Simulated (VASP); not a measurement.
# GaAs (F-43m) in VASP: single point with r2SCAN

Aim: the single point of GaAs with r2SCAN.

Everything below comes from runs of VASP 6.6.1. Logs are shortened: lines on timing, memory, paths and dates and some standing lists are left out, and cuts for length are marked.

## (1) The cell of the first run

Symmetry: F-43m, No. 216, cubic system. The conventional cell has a = 5.653 Å, b = 5.653 Å, c = 5.653 Å, α = 90.00°, β = 90.00°, γ = 90.00°. Within 3.2 Å of Ga (site symmetry -43m) lie 4 As at 2.45 Å. As (site symmetry -43m) has 4 Ga at 2.45 Å within 3.2 Å.

## (2) Single point, r2SCAN

Contents of POSCAR:

```
GaAs
1.0
    0.0000000000      2.8265000000      2.8265000000
    2.8265000000      0.0000000000      2.8265000000
    2.8265000000      2.8265000000      0.0000000000
Ga As
1 1
Direct
    0.0000000000      0.0000000000      0.0000000000
    0.2500000000      0.2500000000      0.2500000000
```

Contents of INCAR.step1:

```
SYSTEM = GaAs
ALGO     = Normal         ! electronic algorithm
EDIFF    = 1E-5           ! SCF threshold, eV
ENCUT    = 550            ! plane-wave cutoff, eV
GGA      = PE             ! functional
GGA_COMPAT= .False.      
ISMEAR   = 0              ! smearing method
LASPH    = .True.         ! aspherical terms in the spheres
LCHARG   = .False.        ! write CHGCAR
LREAL    = .False.        ! projectors in reciprocal space
LWAVE    = .True.         ! write WAVECAR
NBANDS   = 16             ! bands
NELM     = 120            ! most SCF steps
PREC     = Accurate       ! precision mode
SIGMA    = 0.1            ! smearing width, eV
```

Contents of INCAR.step2:

```
SYSTEM = GaAs
ALGO     = Normal         ! electronic algorithm
EDIFF    = 1E-6           ! SCF threshold, eV
ENCUT    = 550            ! plane-wave cutoff, eV
GGA_COMPAT= .False.      
ISIF     = 2              ! what is computed and relaxed
ISMEAR   = 0              ! smearing method
ISTART   = 1            
LASPH    = .True.         ! aspherical terms in the spheres
LCHARG   = .False.        ! write CHGCAR
LMIXTAU  = .True.       
LREAL    = .False.        ! projectors in reciprocal space
LWAVE    = .False.        ! write WAVECAR
METAGGA  = R2SCAN         ! meta-GGA
NBANDS   = 16             ! bands
NELM     = 120            ! most SCF steps
PREC     = Accurate       ! precision mode
SIGMA    = 0.1            ! smearing width, eV
```

Contents of KPOINTS:

```
k-points
0
Gamma
  6 6 6
  0 0 0
```

Potentials or basis: VASP PAW PBE potentials, release 64 (Ga_d, As).

Run with:

```
cat potpaw_PBE.64/Ga_d/POTCAR potpaw_PBE.64/As/POTCAR > POTCAR
cp INCAR.step1 INCAR
mpirun -np 1 vasp_std > vasp.out
cp INCAR.step2 INCAR
mpirun -np 1 vasp_std > vasp.out
```

OUTCAR:

```text
SYSTEM = GaAs
   EDIFF = 1E-6
   ENCUT = 550
   ISIF = 2
   ISMEAR = 0
   ISTART = 1
   LASPH = .True.
   LREAL = .False.
   METAGGA = R2SCAN
   NELM = 120
   PREC = Accurate

 ion  position               nearest neighbor table
   1  0.000  0.000  0.000-   2 2.45   2 2.45   2 2.45   2 2.45
   2  0.250  0.250  0.250-   1 2.45   1 2.45   1 2.45   1 2.45

  LATTYP: Found a face centered cubic cell.
 ALAT       =     5.6530000000

  Lattice vectors:

 A1 = (   0.0000000000,   2.8265000000,   2.8265000000)
 A2 = (   2.8265000000,   0.0000000000,   2.8265000000)
 A3 = (   2.8265000000,   2.8265000000,   0.0000000000)

Analysis of symmetry for initial positions (statically):
=====================================================================
 Subroutine PRICEL returns:
 Original cell was already a primitive cell.

 Routine SETGRP: Setting up the symmetry group for a
 face centered cubic supercell.

 Subroutine GETGRP returns: Found 24 space group operations
 (whereof 24 operations were pure point group operations)
 out of a pool of 48 trial point group operations.

The static configuration has the point symmetry T_d .

Analysis of symmetry for dynamics (positions and initial velocities):
=====================================================================
 Subroutine PRICEL returns:
 Original cell was already a primitive cell.

 Routine SETGRP: Setting up the symmetry group for a
 face centered cubic supercell.

 Subroutine GETGRP returns: Found 24 space group operations
 (whereof 24 operations were pure point group operations)
 out of a pool of 48 trial point group operations.

The dynamic configuration has the point symmetry T_d .

 Subroutine INISYM returns: Found 24 space group operations
 (whereof 24 operations are pure point group operations),
 and found     1 'primitive' translations

----------------------------------------------------------------------------------------

                                     Primitive cell

  volume of cell :      45.1624

  direct lattice vectors                    reciprocal lattice vectors
     0.000000000  2.826500000  2.826500000    -0.176897223  0.176897223  0.176897223
     2.826500000  0.000000000  2.826500000     0.176897223 -0.176897223  0.176897223
     2.826500000  2.826500000  0.000000000     0.176897223  0.176897223 -0.176897223

  length of vectors
     3.997274634  3.997274634  3.997274634     0.306394977  0.306394977  0.306394977

  position of ions in fractional coordinates (direct lattice)
     0.000000000  0.000000000  0.000000000
     0.250000000  0.250000000  0.250000000

  ion indices of the primitive-cell ions
   primitive index   ion index
                 1           1
                 2           2

----------------------------------------------------------------------------------------

 KPOINTS: k-points

Automatic generation of k-mesh.
 Grid dimensions read from file:
 generate k-points for:    6    6    6

 Generating k-lattice:

  Cartesian coordinates                     Fractional coordinates (reciprocal lattice)
    -0.029482870  0.029482870  0.029482870     0.166666667  0.000000000  0.000000000
     0.029482870 -0.029482870  0.029482870     0.000000000  0.166666667  0.000000000
     0.029482870  0.029482870 -0.029482870     0.000000000  0.000000000  0.166666667

  Length of vectors
     0.051065830  0.051065830  0.051065830

  Shift w.r.t. Gamma in fractional coordinates (k-lattice)
     0.000000000  0.000000000  0.000000000

 Subroutine IBZKPT returns following result:
 ===========================================

 Found     16 irreducible k-points:

 Following reciprocal coordinates:
            Coordinates               Weight
  0.000000  0.000000  0.000000      1.000000
  0.166667  0.000000  0.000000      8.000000
  0.333333  0.000000  0.000000      8.000000
  0.500000  0.000000  0.000000      4.000000
  0.166667  0.166667  0.000000      6.000000
  0.333333  0.166667  0.000000     24.000000
[... 8 lines left out ...]
 -0.333333  0.333333  0.166667     24.000000
 -0.333333  0.500000  0.166667     12.000000
   k-points           NKPTS =     16   k-points in BZ     NKDIM =     16   number of bands    NBANDS=     16
   number of dos      NEDOS =    301   number of ions     NIONS =      2
   total plane-waves  NPLWV =  32768
   dimension x,y,z NGX =    32 NGY =   32 NGZ =   32
   dimension x,y,z NGXF=    64 NGYF=   64 NGZF=   64
   ions per type =               1   1
   NGX,Y,Z   is equivalent  to a cutoff of  13.31, 13.31, 13.31 a.u.
   NGXF,Y,Z  is equivalent  to a cutoff of  26.62, 26.62, 26.62 a.u.
 SYSTEM =  GaAs
   PREC   = accura    normal or accurate (medium, high low for compatibility)
   ISTART =      1    job   : 0-new  1-cont  2-samecut
   ICHARG =      0    charge: 1-file 2-atom 10-const
   ISPIN  =      1    spin polarized calculation?
   LNONCOLLINEAR =      F non collinear calculations
   LSORBIT =      F    spin-orbit coupling
   LASPH  =      T    aspherical Exc in radial PAW
   ENCUT  =  550.0 eV  40.42 Ry    6.36 a.u.   7.64  7.64  7.64*2*pi/ulx,y,z
   NELM   =    120;   NELMIN=  2; NELMDL=  0     # of ELM steps
   EDIFF  = 0.1E-05   stopping-criterion for ELM
   LREAL  =      F    real-space projection
   EDIFFG = 0.1E-04   stopping-criterion for IOM
   NSW    =      0    number of steps for IOM
   IBRION =     -1    ionic relax: 0-MD 1-quasi-New 2-CG
   NFREE  =      0    steps in history (QN), initial steepest desc. (CG)
   ISIF   =      2    stress and relaxation
   ISYM   =      2    0-nonsym 1-usesym 2-fastsym
   POTIM  = 0.5000    time-step for ionic-motion
   TEBEG  =    0.0;   TEEND  =   0.0 temperature during run
   PSTRESS=    0.0 pullay stress
   NELECT =      18.0000    total number of electrons
   NUPDOWN=      -1.0000    fix difference up-down
   EMIN   =  10.00;   EMAX   =-10.00  energy-range for DOS
   EFERMI =   0.00;   METHOD = LEGACY
   ISMEAR =     0;   SIGMA  =   0.10  broadening in eV -4-tet -1-fermi 0-gaus
   EFERMI_NEDOS =   21; number of points for ismear=-14 and -15
   IALGO  =     38    algorithm
   IMIX   =      4    mixing-type and parameters
     AMIX     =   0.40;   BMIX     =  1.00
     AMIX_MAG =   1.60;   BMIX_MAG =  1.00
  volume/ion in A,a.u.               =      22.58       152.39
  Fermi-wavevector in a.u.,A,eV,Ry     =   1.204777  2.276698 19.748689  1.451488
  Thomas-Fermi vector in A             =   2.340492
   LORBIT       =      0    0 simple, 1 ext, 2 COOP (PROOUT), +10 PAW based schemes
   METAGGA = R2SCAN    functional components
   LHFCALC =     F    Hartree Fock is set to
   AEXX    =    0.0000 exact exchange contribution
   IVDW    =     0    specifies the selected vdW correction
   LEPSILON=     F    determine dielectric tensor
   LRPA    =     F    only Hartree local field effects (RPA)
 non-spin polarized calculation
 Gauss-broadening in eV      SIGMA  =   0.10
  energy-cutoff  :      550.00
  volume of cell :       45.16
 maximum number of plane-waves:      1363
 NGX is ok and might be reduce to    32

 number of electron      18.0000011 magnetization

 Free energy of the ion-electron system (eV)
  ---------------------------------------------------
  ext. energy  EPLUGINS =         0.00000000
  ---------------------------------------------------
  free energy    TOTEN  =       -27.03542670 eV

  energy without entropy =      -27.03542670  energy(sigma->0) =      -27.03542670

 E-fermi :   4.1052     XC(G=0): -10.2543

 val. band max:        3.6890854436   @ k =   0.0000   0.0000   0.0000
 cond. band min:       4.6875423431   @ k =   0.0000   0.0000   0.0000
 fundamental gap:      0.9984568995
 Fermi energy:         4.1051596882

 k-point     1 :       0.0000    0.0000    0.0000
  band No.  band energies     occupation
      1     -11.5566      2.00000
      2     -11.5566      2.00000
      3     -11.5566      2.00000
      4     -11.4668      2.00000
      5     -11.4668      2.00000
      6      -9.5237      2.00000
[... 8 lines left out ...]
     15      14.3172      0.00000
     16      14.3172      0.00000

 k-point     2 :       0.1667    0.0000    0.0000
  band No.  band energies     occupation
      1     -11.5821      2.00000
      2     -11.5502      2.00000
      3     -11.5502      2.00000
      4     -11.4669      2.00000
      5     -11.4669      2.00000
      6      -9.1858      2.00000
[... 8 lines left out ...]
     15      13.2492      0.00000
     16      13.2924      0.00000

 k-point     3 :       0.3333    0.0000    0.0000
  band No.  band energies     occupation
      1     -11.6255      2.00000
      2     -11.5394      2.00000
      3     -11.5394      2.00000
      4     -11.4651      2.00000
      5     -11.4651      2.00000
      6      -8.3168      2.00000
[... 8 lines left out ...]
     15      13.9146      0.00000
     16      13.9146      0.00000

 k-point     4 :       0.5000    0.0000    0.0000
  band No.  band energies     occupation
      1     -11.6447      2.00000
      2     -11.5352      2.00000
      3     -11.5352      2.00000
      4     -11.4629      2.00000
      5     -11.4629      2.00000
      6      -7.6701      2.00000
[... 8 lines left out ...]
     15      16.2510      0.00000
     16      16.2510      0.00000
[... 172 lines left out ...]
 k-point    14 :       0.5000    0.3333    0.1667
  band No.  band energies     occupation
      1     -11.6512      2.00000
      2     -11.5267      2.00000
      3     -11.5198      2.00000
      4     -11.4777      2.00000
      5     -11.4603      2.00000
      6      -7.6216      2.00000
[... 8 lines left out ...]
     15      15.4890      0.00000
     16      17.5793      0.00000

 k-point    15 :      -0.3333    0.3333    0.1667
  band No.  band energies     occupation
      1     -11.6595      2.00000
      2     -11.5257      2.00000
      3     -11.5144      2.00000
      4     -11.4752      2.00000
      5     -11.4628      2.00000
      6      -7.0926      2.00000
[... 8 lines left out ...]
     15      16.6187      0.00000
     16      17.1164      0.00000

 k-point    16 :      -0.3333    0.5000    0.1667
  band No.  band energies     occupation
      1     -11.6688      2.00000
      2     -11.5173      2.00000
      3     -11.5074      2.00000
      4     -11.4829      2.00000
      5     -11.4590      2.00000
      6      -6.8478      2.00000
[... 8 lines left out ...]
     15      16.5625      0.00000
     16      17.8445      0.00000

------------------------ aborting loop because EDIFF is reached ----------------------------------------

  FORCE on cell =-STRESS in cart. coord.  units (eV):
  Direction    XX          YY          ZZ          XY          YZ          ZX
  --------------------------------------------------------------------------------------
  -------------------------------------------------------------------------------------
  Total        0.1819966      0.1819966      0.1819966      0.0000000      0.0000000      0.0000000
  in kB        6.4564972      6.4564972      6.4564972      0.0000000      0.0000000      0.0000000
  external PRESSURE =       6.4564972 kB  Pullay stress =       0.0000000 kB

 VOLUME and BASIS-vectors are now :
 -----------------------------------------------------------------------------
  energy-cutoff  :      550.00
  volume of cell :       45.16
      direct lattice vectors                 reciprocal lattice vectors
     0.000000000  2.826500000  2.826500000    -0.176897223  0.176897223  0.176897223
     2.826500000  0.000000000  2.826500000     0.176897223 -0.176897223  0.176897223
     2.826500000  2.826500000  0.000000000     0.176897223  0.176897223 -0.176897223

 POSITION                                       TOTAL-FORCE (eV/Angst)
 -----------------------------------------------------------------------------------
      0.00000      0.00000      0.00000        -0.000000     -0.000000     -0.000000
      1.41325      1.41325      1.41325         0.000000      0.000000      0.000000
 -----------------------------------------------------------------------------------
    total drift:                               -0.000001     -0.000001     -0.000000

  FREE ENERGIE OF THE ION-ELECTRON SYSTEM (eV)
  ---------------------------------------------------
  free  energy   TOTEN  =       -27.0354266983 eV

  energy  without entropy=      -27.0354266983  energy(sigma->0) =      -27.03542670
```

Run time: 42 s. Hardware: 1 thread of Intel Xeon (Emerald Rapids), shared host; peak memory 0.18 GiB.

What came out:

```
Free energy            : -27.0354 eV
Pressure               : 0.6 GPa
Band gap on the k mesh : 1.00 eV
```

Levels at points of the mesh, in eV from the valence-band top:
```csv
k point,band 5,band 6,band 7,band 8,band 9,band 10,band 11,band 12,band 13,band 14
"(0.00, 0.00, 0.00)",-15.16,-13.21,0.00,0.00,0.00,1.00,4.04,4.04,4.04,8.24
"(0.50, 0.00, 0.00)",-15.15,-11.36,-6.82,-1.19,-1.19,1.36,4.98,4.98,8.29,11.14
"(0.50, 0.50, 0.00)",-15.14,-10.58,-7.00,-2.78,-2.78,1.75,1.95,10.86,10.86,11.76
```

Caveat: the PAW data sets were made with another functional, which shifts forces and pressure a little. A k mesh can miss the band edges.
